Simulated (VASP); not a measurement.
# BP: single point with PBEsol

BP:

```
B P
1.0
     2.15840    2.15840    0.00000
    -2.26211    2.26211    0.00000
     0.00000    0.00000    4.56549
B P
2 2
Direct
  0.00000 0.00000 0.00231
  0.50000 0.50000 0.50231
  0.50000 0.00000 0.74769
  0.00000 0.50000 0.24769
```

This cell differs from its parent crystal: uniaxial strain along a: -4.5 %, then relaxed in part.

| Quantity | Value |
| --- | --- |
| Program | VASP 6.6.1 |
| Task | single point |
| Functional | PBEsol |
| Potentials or basis | VASP PAW PBE potentials, release 64 (B, P) |
| Cutoff | 520 eV |
| k mesh | 8 × 8 × 6 |
| Occupations | gaussian, width 0.02 eV |
| Spin | no spin polarisation |
| Dipole correction | no |
| Further INCAR settings | ALGO = Normal; EDIFF = 1e-07; NBANDS = 16 |

```yaml
Pressure: 6.6 GPa
Band_gap_on_the_k_mesh: 0.57 eV
```

Stress tensor (GPa, compression positive):
```
9.85 9.79 0.00
9.79 9.85 0.00
0.00 0.00 0.11
```

Levels at points of the mesh, in eV from the valence-band top:
```csv
k point,band 6,band 7,band 8,band 9,band 10,band 11
"(0.00, 0.00, 0.00)",-0.65,-0.55,0.00,0.61,1.78,2.58
"(0.50, 0.00, 0.00)",-5.99,-2.43,-2.43,3.40,3.40,5.90
"(0.00, 0.50, 0.00)",-6.19,-1.87,-1.87,4.05,4.05,6.34
"(0.50, 0.50, 0.00)",-4.86,-4.79,-4.79,0.61,0.61,0.92
"(0.00, 0.00, 0.50)",-3.48,-2.67,-2.67,1.51,1.51,4.53
"(0.50, 0.00, 0.50)",-2.53,-2.25,-2.25,3.24,3.24,4.15
"(0.00, 0.50, 0.50)",-2.37,-1.71,-1.71,3.43,3.43,4.62
"(0.50, 0.50, 0.50)",-6.41,-6.17,-6.17,4.50,4.50,5.95
```

Wall time 19 s on 1 thread of Intel(R) Xeon(R) 6975P-C (Granite Rapids), with other jobs on the host, peak memory 0.19 GiB.

Caveat: the cell differs from its parent crystal (uniaxial strain along a: -4.5 %, then relaxed in part); the PAW data sets were made with another functional, which shifts forces and pressure a little. A k mesh can miss the band edges.
